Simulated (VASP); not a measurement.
Runs of VASP 6.6.1 on AcC. The structure is that of space group P4_2/mmc (No. 131), or close to it. The cells are those of the table. 

```tsv
task	cell	k mesh	cutoff (eV)	gap on the mesh (eV)	pressure (GPa)
single point	a = 3.958, b = 3.958, c = 6.751 Å, 4 atoms	8 × 8 × 6	520	none	(a)
single point	a = 4.548, b = 4.548, c = 5.663 Å, 4 atoms	4 × 4 × 4	520	none	-4.4
single point	a = 3.959, b = 3.959, c = 6.752 Å, 4 atoms	8 × 8 × 6	520	none	0.0
relaxation of shape and atoms at fixed volume	relaxed from a = 3.952, b = 3.952, c = 6.771 Å, 4 atoms	8 × 8 × 6	600	none	0.0
```

Alike in all rows: level PBEsol; potentials or basis VASP PAW PBE potentials, release 64 (Ac, C); no spin polarisation; smearing gaussian 0.05 eV.

Task: Estimate the missing entries.

Result: (a) 0.1.

Caveats: the PAW data sets were made with another functional, which shifts forces and pressure a little; spin-orbit coupling is left out, which moves the levels of the heavy elements; the cell stands under tension (at least some runs).

A k mesh can miss the band edges, and the runs leave out spin-orbit coupling on Ac.

A gap of «none» marks levels without a gap at the run's occupations.

Wall time of the runs with 4 atoms in the input: PBEsol single point (3 runs), 33 to 86 s each; PBEsol cell relaxation, 2.2 min. They ran on one MPI rank of Intel Xeon 6975P-C (Granite Rapids). Launch command: `mpirun -np 1 vasp_std > vasp.out`. Each time covers all that its run computed. The hosts were shared with other jobs, which can slow a run.
